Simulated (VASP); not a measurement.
ScAu3: single point with LDA

The system is ScAu3.

```
Sc Au
1.0
     0.00000    3.31449    3.31449
     3.31449    0.00000    3.31449
     3.31449    3.31449    0.00000
Sc Au
1 3
Direct
  0.00000 0.00000 0.00000
  0.25000 0.25000 0.25000
  0.75000 0.75000 0.75000
  0.50000 0.50000 0.50000
```

* Program: VASP 6.6.1
* Task: single point
* Functional: LDA
* Potentials or basis: VASP PAW LDA potentials, release 64 (Sc_sv, Au)
* Cutoff: 500 eV
* k mesh: 7 × 7 × 7
* Occupations: fermi-dirac, width 0.05 eV
* Spin: non-collinear spin, zero start, spin-orbit coupling
* Starting moments: [[0.0, 0.0, 0.0], [0.0, 0.0, 0.0], [0.0, 0.0, 0.0], [0.0, 0.0, 0.0]] μB

```yaml
Pressure: -8.6 GPa
Net_moment: 0.00 μB per cell
Valence_electrons_inside_the_program's_atomic_spheres: Sc 9.34; Au 9.70, 9.65 (each value once)
```

Moments on the atoms (μB; x, y, z):
```
Sc  0.00 0.00 0.00
Au  0.00 0.00 0.00
Au  0.00 0.00 0.00
Au  0.00 0.00 0.00
```

Run time: 4 min on 1 thread of Intel(R) Xeon(R) Processor (Emerald Rapids) (shared host), peak memory 0.36 GiB.

Caveat: the cell stands under tension.
